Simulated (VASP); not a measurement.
# GaN (F-43m) in VASP: single point with PBE

Aim: the single point of GaN with PBE.

All numbers are computed with VASP 6.6.1; they aren't measurements. Logs are shortened: lines on timing, memory, paths and dates and some standing lists are left out, and cuts for length are marked.

## Step 1: The cell of the first run

It takes space group F-43m (No. 216, cubic). Conventional cell: a = 4.549 Å, b = 4.549 Å, c = 4.549 Å, α = 90.00°, β = 90.00°, γ = 90.00°. Ga (site symmetry -43m) has 4 N at 1.97 Å within 2.6 Å. N (site symmetry -43m) has 4 Ga at 1.97 Å within 2.6 Å.

## Step 2: Single point, PBE

INCAR reads:

```
SYSTEM = GaN
PREC = Accurate ; ENCUT = 600
EDIFF = 1E-6 ; ISMEAR = 0
SIGMA = 0.02 ; LREAL = .FALSE.
LASPH = .TRUE. ; NELM = 120
ALGO = Normal ; ISIF = 2
LWAVE = .FALSE. ; LCHARG = .TRUE.
GGA = PE ; LELF = .TRUE.
LVHAR = .TRUE. ; NBANDS = 26
GGA_COMPAT = .FALSE.
```

KPOINTS reads:

```
regular mesh
0
G
  8 8 6
  0 0 0
```

POSCAR reads:

```
GaN
1.0
    3.2165054456      0.0000000000      0.0000000000
    0.0000000000      3.2165054456      0.0000000000
    0.0000000000      0.0000000000      4.5488256466
Ga N
2 2
Direct
    0.0000000000      0.0000000000      0.0000000000
    0.5000000000      0.5000000000      0.5000000000
    0.0000000000      0.5000000000      0.2500000000
    0.5000000000      1.0000000000      0.7500000000
```

Potentials or basis: VASP PAW PBE potentials, release 64 (Ga_d, N).

The run is started by

```
$ cat potpaw_PBE.64/Ga_d/POTCAR potpaw_PBE.64/N/POTCAR > POTCAR
$ mpirun -np 1 vasp_std > vasp.out
```

OUTCAR:

```text
SYSTEM = GaN
   PREC = Accurate
   ENCUT = 600
   EDIFF = 1E-6
   ISMEAR = 0
   LREAL = .FALSE.
   LASPH = .TRUE.
   NELM = 120
   ISIF = 2
   GGA = PE

 ion  position               nearest neighbor table
   1  0.000  0.000  0.000-   3 1.97   4 1.97   3 1.97   4 1.97
   2  0.500  0.500  0.500-   3 1.97   4 1.97   4 1.97   3 1.97
   3  0.000  0.500  0.250-   1 1.97   2 1.97   1 1.97   2 1.97
   4  0.500  0.000  0.750-   1 1.97   2 1.97   2 1.97   1 1.97

  LATTYP: Found a simple tetragonal cell.
 ALAT       =     3.2165054456
 C/A-ratio  =     1.4142135692

  Lattice vectors:

 A1 = (   3.2165054456,   0.0000000000,   0.0000000000)
 A2 = (   0.0000000000,   3.2165054456,   0.0000000000)
 A3 = (   0.0000000000,   0.0000000000,   4.5488256466)

Analysis of symmetry for initial positions (statically):
=====================================================================
 Subroutine PRICEL returns following result:

  LATTYP: Found a face centered cubic cell.
 ALAT       =     4.5488256356

  Lattice vectors:

 A1 = (  -1.6082527228,  -1.6082527228,  -2.2744128233)
 A2 = (   1.6082527228,  -1.6082527228,  -2.2744128233)
 A3 = (   0.0000000000,  -3.2165054456,  -0.0000000000)

   2 primitive cells build up your supercell.

 Routine SETGRP: Setting up the symmetry group for a
 simple tetragonal supercell.

 Subroutine GETGRP returns: Found  8 space group operations
 (whereof  8 operations were pure point group operations)
 out of a pool of 16 trial point group operations.

The static configuration has the point symmetry D_2d.

Analysis of symmetry for dynamics (positions and initial velocities):
=====================================================================
 Subroutine PRICEL returns following result:

  LATTYP: Found a face centered cubic cell.
 ALAT       =     4.5488256356

  Lattice vectors:

 A1 = (  -1.6082527228,  -1.6082527228,  -2.2744128233)
 A2 = (   1.6082527228,  -1.6082527228,  -2.2744128233)
 A3 = (   0.0000000000,  -3.2165054456,  -0.0000000000)

   2 primitive cells build up your supercell.

 Routine SETGRP: Setting up the symmetry group for a
 simple tetragonal supercell.

 Subroutine GETGRP returns: Found  8 space group operations
 (whereof  8 operations were pure point group operations)
 out of a pool of 16 trial point group operations.
[... 97 lines left out ...]
   LSORBIT =      F    spin-orbit coupling
   LASPH  =      T    aspherical Exc in radial PAW
   ENCUT  =  600.0 eV  44.10 Ry    6.64 a.u.   6.42  6.42  9.09*2*pi/ulx,y,z
   NELM   =    120;   NELMIN=  2; NELMDL= -5     # of ELM steps
   EDIFF  = 0.1E-05   stopping-criterion for ELM
   LREAL  =      F    real-space projection
   EDIFFG = 0.1E-04   stopping-criterion for IOM
   NSW    =      0    number of steps for IOM
   IBRION =     -1    ionic relax: 0-MD 1-quasi-New 2-CG
   NFREE  =      0    steps in history (QN), initial steepest desc. (CG)
   ISIF   =      2    stress and relaxation
   ISYM   =      2    0-nonsym 1-usesym 2-fastsym
   POTIM  = 0.5000    time-step for ionic-motion
   TEBEG  =    0.0;   TEEND  =   0.0 temperature during run
   PSTRESS=    0.0 pullay stress
   NELECT =      36.0000    total number of electrons
   NUPDOWN=      -1.0000    fix difference up-down
   EMIN   =  10.00;   EMAX   =-10.00  energy-range for DOS
   EFERMI =   0.00;   METHOD = LEGACY
   ISMEAR =     0;   SIGMA  =   0.02  broadening in eV -4-tet -1-fermi 0-gaus
   EFERMI_NEDOS =   21; number of points for ismear=-14 and -15
   IALGO  =     38    algorithm
   IMIX   =      4    mixing-type and parameters
     AMIX     =   0.40;   BMIX     =  1.00
     AMIX_MAG =   1.60;   BMIX_MAG =  1.00
  volume/ion in A,a.u.               =      11.77        79.40
  Fermi-wavevector in a.u.,A,eV,Ry     =   1.497223  2.829340 30.499847  2.241676
  Thomas-Fermi vector in A             =   2.609138
   LORBIT       =      0    0 simple, 1 ext, 2 COOP (PROOUT), +10 PAW based schemes
   GGA     = PE    functional components
   LHFCALC =     F    Hartree Fock is set to
   AEXX    =    0.0000 exact exchange contribution
   IVDW    =     0    specifies the selected vdW correction
   LEPSILON=     F    determine dielectric tensor
   LRPA    =     F    only Hartree local field effects (RPA)
 non-spin polarized calculation
 Gauss-broadening in eV      SIGMA  =   0.02
  energy-cutoff  :      600.00
  volume of cell :       47.06
 maximum number of plane-waves:      1634
 NGX is ok and might be reduce to    28

 number of electron      36.0000021 magnetization

 Free energy of the ion-electron system (eV)
  ---------------------------------------------------
  ext. energy  EPLUGINS =         0.00000000
  ---------------------------------------------------
  free energy    TOTEN  =       -24.30990487 eV

  energy without entropy =      -24.30990487  energy(sigma->0) =      -24.30990487

 E-fermi :   5.0732     XC(G=0): -11.5208

 val. band max:        4.9867186352   @ k =   0.0000   0.0000   0.0000
 cond. band min:       6.5300033138   @ k =   0.0000   0.0000   0.0000
 fundamental gap:      1.5432846786
 Fermi energy:         5.0732270136

 k-point     1 :       0.0000    0.0000    0.0000
  band No.  band energies     occupation
      1     -10.7160      2.00000
      2      -9.7538      2.00000
      3      -8.4404      2.00000
      4      -8.4404      2.00000
      5      -8.4404      2.00000
      6      -8.3579      2.00000
[... 685 lines left out ...]
     25      16.4494      0.00000
     26      16.4494      0.00000

 [... further k-points ...]

------------------------ aborting loop because EDIFF is reached ----------------------------------------

  FORCE on cell =-STRESS in cart. coord.  units (eV):
  Direction    XX          YY          ZZ          XY          YZ          ZX
  --------------------------------------------------------------------------------------
  -------------------------------------------------------------------------------------
  Total       -0.0299748     -0.0299748     -0.0316390      0.0000000      0.0000000     -0.0000000
  in kB       -1.0204665     -1.0204665     -1.0771244      0.0000000      0.0000000     -0.0000000
  external PRESSURE =      -1.0393525 kB  Pullay stress =       0.0000000 kB

 VOLUME and BASIS-vectors are now :
 -----------------------------------------------------------------------------
  energy-cutoff  :      600.00
  volume of cell :       47.06
      direct lattice vectors                 reciprocal lattice vectors
     3.216505446  0.000000000  0.000000000     0.310896411  0.000000000  0.000000000
     0.000000000  3.216505446  0.000000000     0.000000000  0.310896411  0.000000000
     0.000000000  0.000000000  4.548825647     0.000000000  0.000000000  0.219836960

 POSITION                                       TOTAL-FORCE (eV/Angst)
 -----------------------------------------------------------------------------------
      0.00000      0.00000      0.00000        -0.000000     -0.000000     -0.000000
      1.60825      1.60825      2.27441         0.000000     -0.000000      0.000000
      0.00000      1.60825      1.13721        -0.000000      0.000000     -0.000000
      1.60825      0.00000      3.41162        -0.000000      0.000000     -0.000000
 -----------------------------------------------------------------------------------
    total drift:                                0.000000      0.000000      0.000000

  FREE ENERGIE OF THE ION-ELECTRON SYSTEM (eV)
  ---------------------------------------------------
  free  energy   TOTEN  =       -24.3099048723 eV

  energy  without entropy=      -24.3099048723  energy(sigma->0) =      -24.30990487
```

Wall time 84 s (1 thread of Intel Xeon 8481C, shared host); peak memory 0.22 GiB.

Results:

| Quantity | Value |
| --- | --- |
| Free energy | -24.3099 eV |
| Pressure | -0.1 GPa |
| Band gap on the k mesh | 1.54 eV |
